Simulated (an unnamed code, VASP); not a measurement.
One calculation of Cu, two programs

```
CELL_PARAMETERS angstrom
4.07103 -4.07934 0.00000
4.07103 4.07934 0.00000
-0.16426 0.00000 5.76411
ATOMIC_POSITIONS crystal
Cu 0.01210 0.01210 0.50150
Cu 0.49503 0.01207 0.00049
Cu 0.01207 0.49503 0.00049
```

Alike in both runs: task single point; functional PBEsol; k mesh 6 × 6 × 6; occupations gaussian, width 0.1 eV; collinear spin.

```csv
,VASP,unnamed code
version,VASP 6.6.1,unnamed code
potentials or method,"VASP PAW PBE potentials, release 64 (Cu)","scalar-relativistic, plane waves, PAW"
plane-wave cutoff (eV),520,420
valence electrons in the cell,33,57
```

|  | VASP | unnamed code | unnamed code less VASP |
| --- | --- | --- | --- |
| gap on the k mesh at the Fermi level (eV) | none | none | - |
| rms of the force components (eV/Å) | 0.083 | 0.083 | -0.0003 |
| net moment per atom (μB) | 0.00 | 0.00 | 0.000 |

VASP's potentials were made for PBE, not for PBEsol. Atom by atom the forces differ by 0.000 eV/Å (rms over components). A gap of «none» marks a metal or a gap that the smearing closes. VASP's potentials hold 33 valence electrons a cell and the unnamed code's 57, so a difference there can come from the potentials and not from the codes. The unnamed code's warnings: seeded moment not kept.

Time and hardware:

|  | VASP | unnamed code |
| --- | --- | --- |
| wall time | not given | 164 s |
| run on | 1 core | 2 threads |
| processor | Intel Xeon 8259CL | Arm Neoverse N1 |
| launch command | `mpirun -np 1 vasp_std > vasp.out` | `dft run input.yaml --threads 2 --pin off --max-ram 4096MiB --backend cpu --events-out ev --progress --plain --runs-dir out` |

Each run was timed once on a host shared with other jobs, which can slow it. A time includes anything else that the run computed. The unnamed code was a development build. These times show the scale of the cost.
